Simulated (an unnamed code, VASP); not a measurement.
**BN in VASP and in the unnamed code**

Contents of INCAR:

```
PREC = Accurate ; ENCUT = 600
EDIFF = 1E-6 ; ISMEAR = 0
SIGMA = 0.05 ; LREAL = F
LASPH = T ; NELM = 120
ALGO = Normal ; ISIF = 2
LWAVE = F ; LCHARG = F
GGA = PE ; NBANDS = 26
GGA_COMPAT = F
```

The input KPOINTS:

```
Automatic mesh
0
Gamma
  10 10 2
```

File POSCAR:

```
BN
1.0
   -2.5116193520      0.0000000000      0.0000000000
   -1.2558096760     -2.1751261634      0.0000000000
   -0.1046508063     -0.1812605136     16.8407423124
B N
4 4
Direct
    0.3333333333      0.2604166667      0.8750000000
    0.3333333333      0.3020833333      0.3750000000
    0.6666666667      0.6562500000      0.1250000000
    0.6666666667      0.6145833333      0.6250000000
    0.3333333333      0.3229166667      0.1250000000
    0.3333333333      0.2812500000      0.6250000000
    0.6666666667      0.5937500000      0.8750000000
    0.6666666667      0.6354166667      0.3750000000
```

Input for the unnamed code:

```yaml
crystal:
  lattice:
    - [-2.511619352, 0.0, 0.0]
    - [-1.255809676, -2.1751261634, 0.0]
    - [-0.1046508063, -0.1812605136, 16.8407423124]
  atoms:
    - { symbol: B, position: [0.3333333333, 0.2604166667, 0.875] }
    - { symbol: B, position: [0.3333333333, 0.3020833333, 0.375] }
    - { symbol: B, position: [0.6666666667, 0.65625, 0.125] }
    - { symbol: B, position: [0.6666666667, 0.6145833333, 0.625] }
    - { symbol: "N", position: [0.3333333333, 0.3229166667, 0.125] }
    - { symbol: "N", position: [0.3333333333, 0.28125, 0.625] }
    - { symbol: "N", position: [0.6666666667, 0.59375, 0.875] }
    - { symbol: "N", position: [0.6666666667, 0.6354166667, 0.375] }
basis:
  ecutwfc: 520.0
kpoints:
  mp_grid: { grid: [10, 10, 2] }
hamiltonian:
  xc: pbe
  pseudopotentials: { kind: paw, paw: { folder: soft_1 } }
scf:
  occupations: { method: gaussian, width: 0.05 }
output:
  forces: true
  stress: true
  eigenvalues: true
```

Alike in both runs: task single point; functional PBE; k mesh 10 × 10 × 2; occupations gaussian, width 0.05 eV; no spin polarisation.

```csv
,VASP,unnamed code
version,VASP 6.6.1,unnamed code
potentials or method,"VASP PAW PBE potentials, release 64 (B, N)","scalar-relativistic, plane waves, PAW"
plane-wave cutoff (eV),600,520
valence electrons in the cell,32,32
```

```csv
,VASP,unnamed code,unnamed code less VASP
gap on the k mesh at the Fermi level (eV),4.50,4.50,+0.001
least direct gap on the mesh (eV),4.90,4.90,-0.001
pressure (GPa),0.0,0.0,-0.04
"traceless stress, the component that is largest in VASP (GPa)",-0.22,0.03,+0.255
```

Time and hardware:

- unnamed code: 19 s of wall time on 2 threads of an Arm Neoverse N1, started by `dft run input.yaml --threads 2 --pin off --max-ram 4096MiB --backend cpu --events-out ev --progress --plain --runs-dir out`.

Each time is that of a single run on a host shared with other jobs, which can slow it. A time includes anything else that the run computed. The unnamed code was a development build.
